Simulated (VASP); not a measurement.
Cd2TeO: single point with PBE

The system is Cd2TeO.

```
CELL_PARAMETERS angstrom
3.58717 0.00000 0.00000
0.00000 3.58717 0.00000
0.00000 0.00000 7.03164
ATOMIC_POSITIONS crystal
Cd 0.00000 0.00000 0.84470
Cd 0.50000 0.50000 0.20606
Te 0.00000 0.00000 0.41882
O 0.50000 0.50000 0.89853
```

The cell was generated, and may not be a known phase.

* Program: VASP 6.6.1
* Task: single point
* Functional: PBE
* Potentials or basis: VASP PAW PBE potentials, release 64 (Cd, Te, O)
* Cutoff: 600 eV
* k mesh: 4 × 4 × 2
* Occupations: gaussian, width 0.15 eV
* Spin: no spin polarisation
* Dipole correction: no
* Further INCAR settings: ALGO = Normal; EDIFF = 1e-06; NBANDS = 26

The pressure is 0.2 GPa and the largest force is 0.053 eV/Å. The band gap on the k mesh is zero (bands 18 and 19 overlap by 1.36 eV).

Forces on the atoms (eV/Å):
```
Cd   0.000  0.000 -0.017
Cd   0.000  0.000  0.053
Te   0.000  0.000  0.009
O    0.000  0.000 -0.045
```

Stress tensor (GPa, compression positive):
```
-0.01  0.00  0.00
 0.00 -0.01  0.00
 0.00  0.00  0.56
```

Levels at points of the mesh, in eV from the Fermi level:
| k point | band 15 | band 16 | band 17 | band 18 | band 19 | band 20 | band 21 | band 22 |
| --- | --- | --- | --- | --- | --- | --- | --- | --- |
| (0.00, 0.00, 0.00) | -2.95 | -2.79 | -2.20 | -0.47 | -0.47 | 2.44 | 4.89 | 5.21 |
| (0.50, 0.00, 0.00) | -3.79 | -3.57 | -2.13 | 0.61 | 1.54 | 1.61 | 2.62 | 4.93 |
| (0.50, 0.50, 0.00) | -3.40 | -3.40 | -3.31 | -2.04 | -0.74 | 0.25 | 2.48 | 2.48 |
| (0.00, 0.00, 0.50) | -2.91 | -2.91 | -0.67 | -0.51 | -0.51 | 1.42 | 3.29 | 5.22 |
| (0.50, 0.00, 0.50) | -3.26 | -2.52 | -2.12 | 0.21 | 0.62 | 1.78 | 2.84 | 4.83 |
| (0.50, 0.50, 0.50) | -3.83 | -3.83 | -3.35 | -2.25 | -0.52 | 1.49 | 2.55 | 2.55 |

Wall time 32 s on 1 thread of Intel Xeon 8481C, on a shared host, peak memory 0.23 GiB.

Caveat: the k points lie up to 0.45 Å⁻¹ apart, too coarse for converged energies and pressures of a metal; spin-orbit coupling is left out, which moves the levels of the heavy elements.
